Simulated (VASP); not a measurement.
# Ga2PdS2: single point with PBE

Crystal: Ga2PdS2.

```
Ga Pd S
1.0
     3.59494    0.00000    0.00000
     0.00000    3.59494    0.00000
     0.00000    0.00000    9.46874
Ga Pd S
2 1 2
Cartesian
  0.0000 0.0000 2.3664
  0.0000 0.0000 7.1024
  0.0000 0.0000 0.0000
  0.0000 0.0000 4.7344
  1.7975 1.7975 4.7344
```

The cell was generated, and may not be a known phase.

```
Program             : VASP 6.6.1
Task                : single point
Functional          : PBE
Potentials or basis : VASP PAW PBE potentials, release 64 (Ga_d, Pd, S)
Cutoff              : 500 eV
k mesh              : 3 × 3 × 2
Occupations         : gaussian, width 0.15 eV
Spin                : no spin polarisation
```

```
Pressure               : 0.0 GPa
Largest force          : 0.050 eV/Å
Band gap on the k mesh : zero (bands 24 and 25 overlap by 1.85 eV)
```

Forces on the atoms (eV/Å):
```
Ga   0.000  0.000 -0.050
Ga   0.000  0.000  0.050
Pd   0.000  0.000  0.000
S    0.000  0.000  0.000
S    0.000  0.000  0.000
```

Stress tensor (GPa, compression positive):
```
-0.45  0.00  0.00
 0.00 -0.45  0.00
 0.00  0.00  1.02
```

Levels at points of the mesh, in eV from the Fermi level:
| k point | band 19 | band 20 | band 21 | band 22 | band 23 | band 24 | band 25 | band 26 | band 27 | band 28 |
| --- | --- | --- | --- | --- | --- | --- | --- | --- | --- | --- |
| (0.00, 0.00, 0.00) | -2.16 | -2.14 | -2.14 | -1.26 | -1.20 | -1.00 | 2.56 | 2.56 | 3.43 | 4.03 |
| (0.00, 0.00, 0.50) | -2.16 | -2.13 | -2.13 | -1.26 | -1.03 | 1.42 | 1.58 | 2.57 | 2.57 | 3.43 |

It took 18 s on 1 thread of Intel Xeon 8481C (shared host), peak memory 0.23 GiB.

Caveat: the k points lie up to 0.58 Å⁻¹ apart, too coarse for converged energies and pressures of a metal.
